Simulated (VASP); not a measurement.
Write the native input for VASP 6.6.1 that does the following.

```yaml
Task: single point
Functional: PBE
Potentials_or_basis: VASP PAW PBE potentials, release 64 (Fe)
Cutoff: 600 eV
k_mesh: 17 × 17 × 10
Occupations: fermi-dirac, width 0.08 eV
Spin: no spin polarisation
Dipole_correction: no
Further_INCAR_settings: ALGO = Normal; EDIFF = 1e-06; NBANDS = 15
```

The structure of Fe lies in POSCAR:

```
Fe
1.0
    2.4341575853      0.0000000000      0.0000000000
   -1.2170787927      2.1080423057      0.0000000000
    0.0000000000      0.0000000000      3.9571925041
Fe
2
Direct
    0.3333333333      0.6666666667      0.2500000000
    0.6666666667      0.3333333333      0.7500000000
```

This isn't the form of Fe at room conditions, which is bcc.

This cell differs from its parent crystal: zz strain of +3 %.

These files were run (other wordings do the same):

INCAR

```
PREC     = Accurate       # precision mode
ENCUT    = 600            # plane-wave cutoff, eV
EDIFF    = 1E-6           # SCF threshold, eV
ISMEAR   = -1             # smearing method
SIGMA    = 0.08           # smearing width, eV
LREAL    = F              # projectors in reciprocal space
LASPH    = T              # aspherical terms in the spheres
NELM     = 120            # most SCF steps
ALGO     = Normal         # electronic algorithm
ISIF     = 2              # what is computed and relaxed
LWAVE    = F              # write WAVECAR
LCHARG   = T              # write CHGCAR
GGA      = PE             # functional
LELF     = T              # ELF
LVHAR    = T            
NBANDS   = 15             # bands
GGA_COMPAT= F
```

KPOINTS

```
regular mesh
0
Gamma
  17 17 10
```

Potentials or basis: VASP PAW PBE potentials, release 64 (Fe).

The run is started by

```console
$ cat potpaw_PBE.64/Fe/POTCAR > POTCAR
$ mpirun -np 1 vasp_std > vasp.out
```

Results of the run:

| Quantity | Value |
| --- | --- |
| Pressure | 0.9 GPa |
| Band gap on the k mesh | zero (bands 8 and 9 overlap by 1.85 eV) |

Caveat: the cell differs from its parent crystal (zz strain of +3 %); the run has no spin polarisation.

Run time: 32 s on 1 thread of AMD EPYC 9R45 96-Core Processor (Zen 5), with other jobs on the host, peak memory 0.15 GiB.
